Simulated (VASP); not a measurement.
Set up this calculation in VASP 6.6.1, as the native input.

| Property | Result |
| --- | --- |
| Task | single point |
| Functional | PBE |
| Potentials or basis | VASP PAW PBE potentials, release 64 (Al, O) |
| Cutoff | 520 eV |
| k mesh | 2 × 2 × 2 |
| Occupations | methfessel-paxton, width 0.1 eV |
| Spin | no spin polarisation |
| Dipole correction | no |
| Further INCAR settings | LREAL = Auto; ALGO = Normal; EDIFF = 1e-06; NBANDS = 81 |

The structure of Al36O (a cell with a defect) lies in POSCAR:

```
Al36O
1.0
    0.0000000000      6.0583944000      6.0583944000
    6.0583944000      0.0000000000      6.0583944000
    8.0778592000      8.0778592000      0.0000000000
Al O
36 1
Direct
    0.0008073096     -0.0007914638     -0.0003557873
    0.0013169331     -0.0002445367      0.2491982653
    0.0007035692     -0.0008620271      0.5001365337
    0.0008504729     -0.0007388921      0.7497863419
   -0.0010541572      0.3304410984      0.0029249705
    0.0026955162      0.3327968381      0.2478214154
    0.0010125620      0.3319581670      0.4998137997
    0.0005009578      0.3304017315      0.7507786221
   -0.0001875084      0.6671993821      0.0002421434
    0.0018036957      0.6665466514      0.2481529388
   -0.0009645295      0.6675901622      0.4980872284
   -0.0013410319      0.6682556850      0.7515141512
    0.3319912616     -0.0026135638      0.0029135195
    0.3343175380      0.0011891765      0.2478061886
    0.3334982615     -0.0005189494      0.4998247555
    0.3319677405     -0.0010670319      0.7507765795
    0.3351807205      0.3336306398     -0.0003861172
    0.3347891976      0.3332567784      0.2469347324
    0.3282307768      0.3267901311      0.4955864420
    0.3268200070      0.3251783179      0.7652732422
    0.3328161501      0.6672506333     -0.0013443537
    0.3318978375      0.6667656038      0.2499589248
    0.3296136514      0.6831959471      0.4951079737
    0.3325984357      0.6679207778      0.7497363287
    0.6687745519     -0.0017923891      0.0002537801
    0.6681115875      0.0002433813      0.2481698988
    0.6690941085     -0.0024815156      0.4981144014
    0.6698141838     -0.0029209884      0.7515283876
    0.6688117730      0.3312421357     -0.0013332121
    0.6683186555      0.3303360375      0.2499911115
    0.6848203049      0.3280011780      0.4951766800
    0.6694867043      0.3310163333      0.7497400425
    0.6678198435      0.6662421978      0.0004985232
    0.6689434910      0.6673679911      0.2492708093
    0.6692647808      0.6677333519      0.4975810918
    0.6676604778      0.6661389526      0.7485433145
    0.4168595396      0.4151547974      0.5637349435
```

These files were run (other wordings do the same):

INCAR

```
ALGO     = Normal         # electronic algorithm
EDIFF    = 1E-6           # SCF threshold, eV
ENCUT    = 520            # plane-wave cutoff, eV
GGA      = PE             # functional
ISIF     = 2              # what is computed and relaxed
ISMEAR   = 1              # smearing method
LASPH    = T              # aspherical terms in the spheres
LCHARG   = F              # write CHGCAR
LREAL    = Auto         
LWAVE    = F              # write WAVECAR
NBANDS   = 81             # bands
NELM     = 80             # most SCF steps
PREC     = Accurate       # precision mode
SIGMA    = 0.1            # smearing width, eV
```

KPOINTS

```
k-points
0
Gamma
  2 2 2
```

Potentials or basis: VASP PAW PBE potentials, release 64 (Al, O).

Launch:

```console
$ cat potpaw_PBE.64/Al/POTCAR potpaw_PBE.64/O/POTCAR > POTCAR
$ mpirun -np 1 vasp_std > vasp.out
```

It gave:

| Item | Value |
| --- | --- |
| Pressure | 1.4 GPa |
| Largest force | 0.013 eV/Å |
| Band gap on the k mesh | zero (bands 57 and 58 overlap by 0.77 eV) |

Caveat: the k points lie up to 0.45 Å⁻¹ apart, too coarse for converged energies and pressures of a metal.

Wall time 12 min on 1 thread of Intel(R) Xeon(R) 6975P-C (Granite Rapids), with other jobs on the host, peak memory 0.81 GiB.
